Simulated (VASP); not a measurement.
# FeNi3 (Pm-3m) in VASP: relaxation of cell and atoms with PBE

Aim: the relaxation of cell and atoms of FeNi3 with PBE.

Everything below comes from runs of VASP 6.6.1. Logs are shortened: lines on timing, memory, paths and dates and some standing lists are left out, and cuts for length are marked.

### 1 The cell of the first run

The structure is cubic, space group Pm-3m (No. 221). The conventional cell has a = 3.545 Å, b = 3.545 Å, c = 3.545 Å, α = 90.00°, β = 90.00°, γ = 90.00°. Fe (site symmetry m-3m) has 12 Ni at 2.51 Å within 3.3 Å. Within 3.3 Å of Ni (site symmetry 4/mmm) lie 4 Fe at 2.51 Å and 8 Ni at 2.51 Å.

### 2 Relaxation of cell and atoms, PBE, collinear spin, ferromagnetic start

INCAR

```
SYSTEM = FeNi3
  PREC = Accurate
  ENCUT = 600
  EDIFF = 1E-7
  ISMEAR = 0
  SIGMA = 0.1
  LREAL = .False.
  LASPH = .True.
  NELM = 200
  ALGO = Normal
  ISIF = 3
  LWAVE = .False.
  LCHARG = .False.
  ISPIN = 2
  MAGMOM = 3.21 0.78 0.78 0.78
  LORBIT = 11
  LMAXMIX = 4
  GGA = PE
  IBRION = 2
  NSW = 100
  EDIFFG = -0.005
  GGA_COMPAT = .False.
  NELMIN = 4
```

KPOINTS

```
Automatic mesh
0
Gamma
  12 12 12
  0 0 0
```

POSCAR

```
FeNi3
1.0
    3.5450000000      0.0000000000      0.0000000000
    0.0000000000      3.5450000000      0.0000000000
    0.0000000000      0.0000000000      3.5450000000
Fe Ni
1 3
Direct
    0.0000000000      0.0000000000      0.0000000000
    0.0000000000      0.5000000000      0.5000000000
    0.5000000000      0.0000000000      0.5000000000
    0.5000000000      0.5000000000      0.0000000000
```

Potentials or basis: VASP PAW PBE potentials, release 64 (Fe, Ni).

Command:

```bash
$ cat potpaw_PBE.64/Fe/POTCAR potpaw_PBE.64/Ni/POTCAR > POTCAR
$ mpirun -np 1 vasp_std > vasp.out
```

OUTCAR:

```text
SYSTEM = FeNi3
   PREC = Accurate
   ENCUT = 600
   EDIFF = 1E-7
   ISMEAR = 0
   LREAL = .False.
   LASPH = .True.
   NELM = 200
   ISIF = 3
   ISPIN = 2
   LORBIT = 11
   GGA = PE
   IBRION = 2
   NSW = 100
   EDIFFG = -0.005
   NELMIN = 4

 ion  position               nearest neighbor table
   1  0.000  0.000  0.000-   2 2.51   3 2.51   4 2.51   2 2.51   3 2.51   2 2.51   4 2.51   2 2.51
                             3 2.51   4 2.51   3 2.51   4 2.51
   2  0.000  0.500  0.500-   1 2.51   3 2.51   4 2.51   1 2.51   4 2.51   1 2.51   3 2.51   1 2.51
                             3 2.51   4 2.51   4 2.51   3 2.51
   3  0.500  0.000  0.500-   1 2.51   2 2.51   4 2.51   1 2.51   4 2.51   2 2.51   4 2.51   4 2.51
                             1 2.51   2 2.51   1 2.51   2 2.51
   4  0.500  0.500  0.000-   1 2.51   2 2.51   3 2.51   2 2.51   3 2.51   1 2.51   3 2.51   3 2.51
                             1 2.51   2 2.51   2 2.51   1 2.51

  LATTYP: Found a simple cubic cell.
 ALAT       =     3.5450000000

  Lattice vectors:

 A1 = (   3.5450000000,   0.0000000000,   0.0000000000)
 A2 = (   0.0000000000,   3.5450000000,   0.0000000000)
 A3 = (   0.0000000000,   0.0000000000,   3.5450000000)

Analysis of symmetry for initial positions (statically):
=====================================================================
 Subroutine PRICEL returns:
 Original cell was already a primitive cell.

 Routine SETGRP: Setting up the symmetry group for a
 simple cubic supercell.

 Subroutine GETGRP returns: Found 48 space group operations
 (whereof 48 operations were pure point group operations)
 out of a pool of 48 trial point group operations.

The static configuration has the point symmetry O_h .

Analysis of symmetry for dynamics (positions and initial velocities):
=====================================================================
 Subroutine PRICEL returns:
 Original cell was already a primitive cell.

 Routine SETGRP: Setting up the symmetry group for a
 simple cubic supercell.

 Subroutine GETGRP returns: Found 48 space group operations
 (whereof 48 operations were pure point group operations)
 out of a pool of 48 trial point group operations.

The dynamic configuration has the point symmetry O_h .

Analysis of structural, dynamic, and magnetic symmetry:
=====================================================================
 Subroutine PRICEL returns:
 Original cell was already a primitive cell.

 Routine SETGRP: Setting up the symmetry group for a
 simple cubic supercell.

[... 124 lines left out ...]
   EFERMI_NEDOS =   21; number of points for ismear=-14 and -15
   IALGO  =     38    algorithm
   IMIX   =      4    mixing-type and parameters
     AMIX     =   0.40;   BMIX     =  1.00
     AMIX_MAG =   1.60;   BMIX_MAG =  1.00
  volume/ion in A,a.u.               =      11.14        75.16
  Fermi-wavevector in a.u.,A,eV,Ry     =   1.552577  2.933945 32.796776  2.410495
  Thomas-Fermi vector in A             =   2.656932
   LORBIT       =     11    0 simple, 1 ext, 2 COOP (PROOUT), +10 PAW based schemes
   GGA     = PE    functional components
   LHFCALC =     F    Hartree Fock is set to
   AEXX    =    0.0000 exact exchange contribution
   IVDW    =     0    specifies the selected vdW correction
   LEPSILON=     F    determine dielectric tensor
   LRPA    =     F    only Hartree local field effects (RPA)
 conjugate gradient relaxation of ions
 spin polarized calculation
 Gauss-broadening in eV      SIGMA  =   0.10
  energy-cutoff  :      600.00
  volume of cell :       44.55
 maximum number of plane-waves:      1504
   NGX = 15   NGY = 15   NGZ = 15

--------------------------------------- Ionic step        1  -------------------------------------------

 number of electron      37.9999985 magnetization       4.7858992

 Free energy of the ion-electron system (eV)
  ---------------------------------------------------
  ext. energy  EPLUGINS =         0.00000000
  ---------------------------------------------------
  free energy    TOTEN  =       -25.00771204 eV

  energy without entropy =      -24.99281255  energy(sigma->0) =      -25.00026229

------------------------ aborting loop because EDIFF is reached ----------------------------------------

  FORCE on cell =-STRESS in cart. coord.  units (eV):
  Direction    XX          YY          ZZ          XY          YZ          ZX
  --------------------------------------------------------------------------------------
  -------------------------------------------------------------------------------------
  Total       -0.1044057     -0.1044057     -0.1044057      0.0000000     -0.0000000      0.0000000
  in kB       -3.7547920     -3.7547920     -3.7547920      0.0000000     -0.0000000      0.0000000
  external PRESSURE =      -3.7547920 kB  Pullay stress =       0.0000000 kB
[... 63 lines left out ...]
--------------------------------------- Ionic step        3  -------------------------------------------

 number of electron      37.9999983 magnetization       4.7841063

 Free energy of the ion-electron system (eV)
  ---------------------------------------------------
  ext. energy  EPLUGINS =         0.00000000
  ---------------------------------------------------
  free energy    TOTEN  =       -25.00782994 eV

  energy without entropy =      -24.99297360  energy(sigma->0) =      -25.00040177

 E-fermi :   8.5970     XC(G=0): -13.1558

 val. band max:        8.5926370576   @ k =   0.4167   0.2500   0.2500
 cond. band min:       8.6079797217   @ k =   0.5000   0.3333   0.3333
 fundamental gap:      0.0153426641
 Fermi energy:         8.5969801007

 spin component 1

 k-point     1 :       0.0000    0.0000    0.0000
  band No.  band energies     occupation
      1      -0.4833      1.00000
      2       3.2959      1.00000
      3       3.2959      1.00000
      4       3.9672      1.00000
      5       4.0343      1.00000
      6       4.0343      1.00000
[... 685 lines left out ...]
     25      16.8377      0.00000
     26      19.1242      0.00000

 [... further k-points ...]

 spin component 2

 k-point     1 :       0.0000    0.0000    0.0000
  band No.  band energies     occupation
      1      -0.4394      1.00000
      2       4.3397      1.00000
      3       4.3397      1.00000
      4       4.3455      1.00000
      5       5.0380      1.00000
      6       5.0380      1.00000
[... 718 lines left out ...]
  FREE ENERGIE OF THE ION-ELECTRON SYSTEM (eV)
  ---------------------------------------------------
  free  energy   TOTEN  =       -25.0078299419 eV

  energy  without entropy=      -24.9929736026  energy(sigma->0) =      -25.00040177

 reached required accuracy - stopping structural energy minimisation

 total charge

# of ion       s       p       d       tot
------------------------------------------
    1        0.474   0.504   6.113   7.091
    2        0.504   0.511   8.324   9.339
    3        0.504   0.511   8.324   9.339
    4        0.504   0.511   8.324   9.339
--------------------------------------------------
tot          1.987   2.038  31.084  35.109

 magnetization (x)

# of ion       s       p       d       tot
------------------------------------------
    1        0.012   0.002   2.891   2.905
    2       -0.015  -0.042   0.693   0.635
    3       -0.015  -0.042   0.693   0.635
    4       -0.015  -0.042   0.693   0.635
--------------------------------------------------
tot         -0.034  -0.125   4.970   4.810
```

CONTCAR:

```text
FeNi3
   1.00000000000000
     3.5424557203137144   -0.0000000000000000    0.0000000000000000
     0.0000000000000000    3.5424557203137144   -0.0000000000000000
    -0.0000000000000000   -0.0000000000000000    3.5424557203137144
  Fe              Ni
     1     3
Direct
     0.0000000000000000    0.0000000000000000    0.0000000000000000
     0.0000000000000000    0.5000000000000000    0.5000000000000000
     0.5000000000000000    0.0000000000000000    0.5000000000000000
     0.5000000000000000    0.5000000000000000    0.0000000000000000

  0.00000000E+00  0.00000000E+00  0.00000000E+00
  0.00000000E+00  0.00000000E+00  0.00000000E+00
  0.00000000E+00  0.00000000E+00  0.00000000E+00
  0.00000000E+00  0.00000000E+00  0.00000000E+00
```

It took 8.4 min on 1 thread of Oxide Virtual Turin-like, shared host; peak memory 0.27 GiB.

Results:

| Item | Value |
| --- | --- |
| Free energy | -25.0078 eV |
| Relaxed volume | 11.11 Å³/atom |
| Relaxed cell | a = 3.542 Å, b = 3.542 Å, c = 3.542 Å, α = 90.00°, β = 90.00°, γ = 90.00° |
| Space group after relaxing (to 0.1 Å) | Pm-3m (No. 221) |
| Energy gained by relaxing | 0.0 meV/atom |
| Ionic steps | 3 |
| Pressure after relaxing | 0.0 GPa |
| Net moment | 4.78 μB per cell |
| Site moments | Fe +2.90; Ni +0.64 μB |
| Valence electrons inside the program's atomic spheres | Fe 7.09; Ni 9.34 |

The path:
| step | energy change (eV) | largest force (eV/Å) | pressure (GPa) | volume (Å³) |
| --- | --- | --- | --- | --- |
| 1 | 0.0000 | 0.0000 | -0.38 | 44.55 |
| 2 | 0.0000 | 0.0000 | 0.34 | 44.38 |
| 3 | -0.0001 | 0.0000 | 0.02 | 44.45 |

Final structure:
```
Fe Ni
1.0
     3.54246    0.00000    0.00000
     0.00000    3.54246    0.00000
     0.00000    0.00000    3.54246
Fe Ni
1 3
Direct
  0.00000 0.00000 0.00000
  0.00000 0.50000 0.50000
  0.50000 0.00000 0.50000
  0.50000 0.50000 0.00000
```
